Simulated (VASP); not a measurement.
# PtS2 (P-3m1) in VASP: notebook, part 4 of 4

VASP 6.6.1. Earlier steps stand in the parts before.

### 6 Relaxation of the atoms, PBE

This run uses another cell than the first one, of 25.70 Å³/atom.

INCAR

```
SYSTEM = PtS2
ALGO = Normal
EDIFF = 1E-6
EDIFFG = -0.01
ENCUT = 520
GGA = PE
IBRION = 2
ISIF = 2
ISMEAR = 0
LASPH = .TRUE.
LCHARG = .FALSE.
LREAL = .FALSE.
LWAVE = .FALSE.
NELM = 80
NSW = 50
PREC = Accurate
SIGMA = 0.05
```

KPOINTS

```
k-points
0
G
  9 9 4
  0 0 0
```

POSCAR

```
PtS2
1.0
    3.7018000000      0.0000000000      0.0000000000
   -1.8509000000      3.2058528397      0.0000000000
    0.0000000000      0.0000000000      6.4966356506
Pt S
1 2
Direct
    0.0000000000      0.0000000000      0.0000000000
    0.3333333333      0.6666666667      0.1889525212
    0.6666666667      0.3333333333      0.8110474788
```

Potentials or basis: VASP PAW PBE potentials, release 64 (Pt, S).

On the command line:

```
cat potpaw_PBE.64/Pt/POTCAR potpaw_PBE.64/S/POTCAR > POTCAR
mpirun -np 1 vasp_std > vasp.out
```

OUTCAR:

```text
SYSTEM = PtS2
   EDIFF = 1E-6
   EDIFFG = -0.01
   ENCUT = 520
   GGA = PE
   IBRION = 2
   ISIF = 2
   ISMEAR = 0
   LASPH = .TRUE.
   LREAL = .FALSE.
   NELM = 80
   NSW = 50
   PREC = Accurate

 ion  position               nearest neighbor table
   1  0.000  0.000  0.000-   2 2.46   3 2.46   2 2.46   3 2.46   3 2.46   2 2.46
   2  0.333  0.667  0.189-   1 2.46   1 2.46   1 2.46
   3  0.667  0.333  0.811-   1 2.46   1 2.46   1 2.46

  LATTYP: Found a hexagonal cell.
 ALAT       =     3.7018000000
 C/A-ratio  =     1.7549936924

  Lattice vectors:

 A1 = (   3.7018000000,   0.0000000000,   0.0000000000)
 A2 = (  -1.8509000000,   3.2058528397,   0.0000000000)
 A3 = (   0.0000000000,   0.0000000000,   6.4966356506)

Analysis of symmetry for initial positions (statically):
=====================================================================
 Subroutine PRICEL returns:
 Original cell was already a primitive cell.

 Routine SETGRP: Setting up the symmetry group for a
 hexagonal supercell.

 Subroutine GETGRP returns: Found 12 space group operations
 (whereof 12 operations were pure point group operations)
 out of a pool of 24 trial point group operations.

The static configuration has the point symmetry D_3d.

Analysis of symmetry for dynamics (positions and initial velocities):
=====================================================================
 Subroutine PRICEL returns:
 Original cell was already a primitive cell.
[... 237 lines left out ...]
  ext. energy  EPLUGINS =         0.00000000
  ---------------------------------------------------
  free energy    TOTEN  =       -15.37033829 eV

  energy without entropy =      -15.37033829  energy(sigma->0) =      -15.37033829

 E-fermi :   2.7675     XC(G=0):  -8.5263

 val. band max:        2.5335046758   @ k =   0.1111   0.1111   0.0000
 cond. band min:       3.8861563770   @ k =   0.0000   0.2222   0.2500
 fundamental gap:      1.3526517012
 Fermi energy:         2.7675347105

 k-point     1 :       0.0000    0.0000    0.0000
  band No.  band energies     occupation
      1     -11.4677      2.00000
      2      -9.1315      2.00000
      3      -3.1668      2.00000
      4      -3.1668      2.00000
      5      -2.4891      2.00000
      6      -0.3867      2.00000
      7      -0.3867      2.00000
      8       1.6319      2.00000
      9       1.8897      2.00000
     10       1.8897      2.00000
     11       2.1110      2.00000
     12       5.3472      0.00000
     13       5.3472      0.00000
     14       7.4420      0.00000
[... 401 lines left out ...]
      2      -9.4430      2.00000
      3      -2.7981      2.00000
      4      -2.6805      2.00000
      5      -2.1236      2.00000
      6      -1.2884      2.00000
      7      -0.9615      2.00000
      8       0.2753      2.00000
      9       1.4773      2.00000
     10       1.6697      2.00000
     11       2.4419      2.00000
     12       4.0066      0.00000
     13       4.6672      0.00000
     14       8.6132      0.00000
     15       9.8927      0.00000

 [... further k-points ...]

------------------------ aborting loop because EDIFF is reached ----------------------------------------

  FORCE on cell =-STRESS in cart. coord.  units (eV):
  Direction    XX          YY          ZZ          XY          YZ          ZX
  --------------------------------------------------------------------------------------
  -------------------------------------------------------------------------------------
  Total       -2.6991951     -2.6991951     -0.0786490      0.0000000      0.0000000      0.0000000
  in kB      -56.0918571    -56.0918571     -1.6344009      0.0000000      0.0000000      0.0000000
  external PRESSURE =     -37.9393717 kB  Pullay stress =       0.0000000 kB
[... 18 lines left out ...]
  FREE ENERGIE OF THE ION-ELECTRON SYSTEM (eV)
  ---------------------------------------------------
  free  energy   TOTEN  =       -15.3703382871 eV

  energy  without entropy=      -15.3703382871  energy(sigma->0) =      -15.37033829

 reached required accuracy - stopping structural energy minimisation
```

CONTCAR:

```text
PtS2
   1.00000000000000
     3.7018000000000000    0.0000000000000000    0.0000000000000000
    -1.8509000000000000    3.2058528396999999    0.0000000000000000
     0.0000000000000000    0.0000000000000000    6.4966356506000000
  Pt              S
     1     2
Direct
     0.0000000000000000    0.0000000000000000    0.0000000000000000
     0.3333333332999970    0.6666666667000030    0.1781989547648389
     0.6666666667000030    0.3333333332999970    0.8218010452351611

  0.00000000E+00  0.00000000E+00  0.00000000E+00
  0.00000000E+00  0.00000000E+00  0.00000000E+00
  0.00000000E+00  0.00000000E+00  0.00000000E+00
```

Run time: 76 s. Hardware: 1 thread of Intel Xeon 8481C, shared host; peak memory 0.22 GiB.

What came out:

```yaml
Free_energy: -15.3703 eV
Energy_gained_by_relaxing: 17.8 meV/atom
Ionic_steps: 3
Pressure_after_relaxing: -3.8 GPa
Largest_force_after_relaxing: 0.007 eV/Å
Band_gap_on_the_k_mesh: 1.35 eV (least direct gap 1.40 eV)
```

Forces in eV/Å, atoms in the order of the input:
```
Pt   0.000  0.000  0.000
S    0.000  0.000 -0.007
S    0.000  0.000  0.007
```

Stress tensor (GPa, compression positive):
```
-5.61  0.00  0.00
 0.00 -5.61  0.00
 0.00  0.00 -0.16
```

Step by step:
```
step  energy change (eV)  largest force (eV/Å)  pressure (GPa)
   1              0.0000                0.7462           -6.92
   2             -0.0405                0.3734           -5.36
   3             -0.0534                0.0066           -3.79
```

Final structure:
```
Pt S
1.0
     3.70180    0.00000    0.00000
    -1.85090    3.20585    0.00000
     0.00000    0.00000    6.49664
Pt S
1 2
Direct
  0.00000 0.00000 0.00000
  0.33333 0.66667 0.17820
  0.66667 0.33333 0.82180
```

Caveat: spin-orbit coupling is left out, which moves the levels of the heavy elements; this functional lacks dispersion, which binds layers or chains, so the pressure and a relaxed spacing across them are unreliable.

### 7 Relaxation of the atoms, PBE

This run uses another cell than the first one, of 26.09 Å³/atom.

INCAR

```
SYSTEM = PtS2
PREC     = Accurate       ! precision mode
ENCUT    = 520            ! plane-wave cutoff, eV
EDIFF    = 1E-6           ! SCF threshold, eV
ISMEAR   = 0              ! smearing method
SIGMA    = 0.05           ! smearing width, eV
LREAL    = .FALSE.        ! projectors in reciprocal space
LASPH    = .TRUE.         ! aspherical terms in the spheres
NELM     = 60             ! most SCF steps
ALGO     = Normal         ! electronic algorithm
ISIF     = 2              ! what is computed and relaxed
LWAVE    = .FALSE.        ! write WAVECAR
LCHARG   = .FALSE.        ! write CHGCAR
GGA      = PE             ! functional
IBRION   = 2              ! ionic algorithm
NSW      = 50             ! ionic steps
EDIFFG   = -0.01          ! ionic threshold
```

KPOINTS

```
regular mesh
0
G
  9 9 4
  0 0 0
```

POSCAR

```
PtS2
1.0
    3.8270000000      0.0000000000      0.0000000000
   -1.9135000000      3.3142792203      0.0000000000
    0.0000000000      0.0000000000      6.1718000000
Pt S
1 2
Direct
    0.0000000000      0.0000000000      0.0000000000
    0.3333333333      0.6666666667      0.1889525212
    0.6666666667      0.3333333333      0.8110474788
```

On the command line:

```
cat potpaw_PBE.64/Pt/POTCAR potpaw_PBE.64/S/POTCAR > POTCAR
mpirun -np 1 vasp_std > vasp.out
```

It took 84 s on 1 thread of Intel Xeon 8481C, shared host; peak memory 0.22 GiB.

The run converged. Its results:

```yaml
Free_energy: -15.1188 eV
Energy_gained_by_relaxing: 17.7 meV/atom
Ionic_steps: 4
Pressure_after_relaxing: -6.8 GPa
Band_gap_on_the_k_mesh: 1.10 eV (least direct gap 1.18 eV)
```

Forces in eV/Å, atoms in the order of the input:
```
Pt   0.000  0.000  0.000
S    0.000  0.000  0.003
S    0.000  0.000 -0.003
```

Stress tensor (GPa, compression positive):
```
-10.09   0.00   0.00
  0.00 -10.09   0.00
  0.00   0.00  -0.14
```

Step by step:
| step | energy change (eV) | largest force (eV/Å) | pressure (GPa) |
| --- | --- | --- | --- |
| 1 | 0.0000 | 0.6956 | -9.64 |
| 2 | -0.0365 | 0.3906 | -8.42 |
| 3 | -0.0530 | 0.0120 | -6.84 |
| 4 | -0.0530 | 0.0025 | -6.77 |

Final structure:
```xyz
3
Lattice="3.8270 0.0000 0.0000 -1.9135 3.3143 0.0000 0.0000 0.0000 6.1718" Properties=species:S:1:pos:R:3 pbc="T T T"
Pt    3.8270    0.0000    0.0000
S     0.0000    2.2095    1.0906
S     1.9135    1.1048    5.0812
```

Levels at points of the mesh, in eV from the valence-band top:
```csv
k point,band 8,band 9,band 10,band 11,band 12,band 13,band 14,band 15
"(0.00, 0.00, 0.00)",-0.90,-0.89,-0.89,-0.47,2.47,2.47,4.48,5.62
"(0.00, 0.00, 0.50)",-1.11,-0.91,-0.91,-0.74,2.51,2.51,5.61,5.68
```

Caveat: spin-orbit coupling is left out, which moves the levels of the heavy elements; this functional lacks dispersion, which binds layers or chains, so the pressure and a relaxed spacing across them are unreliable. A k mesh can miss the band edges.

### 8 Overview

| cell | gap on the mesh (eV) | pressure (GPa) | largest force (eV/Å) |
| --- | --- | --- | --- |
| atoms relaxed from a = 3.702, b = 3.702, c = 6.822 Å, angles 90.0, 90.0, 120.0°, 3 atoms | 1.43 | -3.6 | 0.01 |
| atoms relaxed from a = 3.827, b = 3.827, c = 6.497 Å, angles 90.0, 90.0, 120.0°, 3 atoms | 1.17 | -6.4 | 0.01 |
| atoms relaxed from a = 3.577, b = 3.577, c = 6.334 Å, angles 90.0, 90.0, 120.0°, 3 atoms | 1.52 | -0.1 | - |
| atoms relaxed from a = 3.451, b = 3.451, c = 6.822 Å, angles 90.0, 90.0, 120.0°, 3 atoms | 1.65 | 3.9 | - |
| atoms relaxed from a = 3.702, b = 3.702, c = 6.497 Å, angles 90.0, 90.0, 120.0°, 3 atoms | 1.35 | -3.8 | 0.01 |
| atoms relaxed from a = 3.827, b = 3.827, c = 6.172 Å, angles 90.0, 90.0, 120.0°, 3 atoms | 1.10 | -6.8 | - |

Alike in all rows: task relaxation of the atoms; level PBE; potentials or basis VASP PAW PBE potentials, release 64 (Pt, S); no spin polarisation; k mesh 9 × 9 × 4; cutoff (eV) 520; smearing gaussian 0.05 eV.

Caveats: spin-orbit coupling is left out, which moves the levels of the heavy elements; this functional lacks dispersion, which binds layers or chains, so the pressure and a relaxed spacing across them are unreliable.

Absolute energies hang on the potentials; compare differences alone.
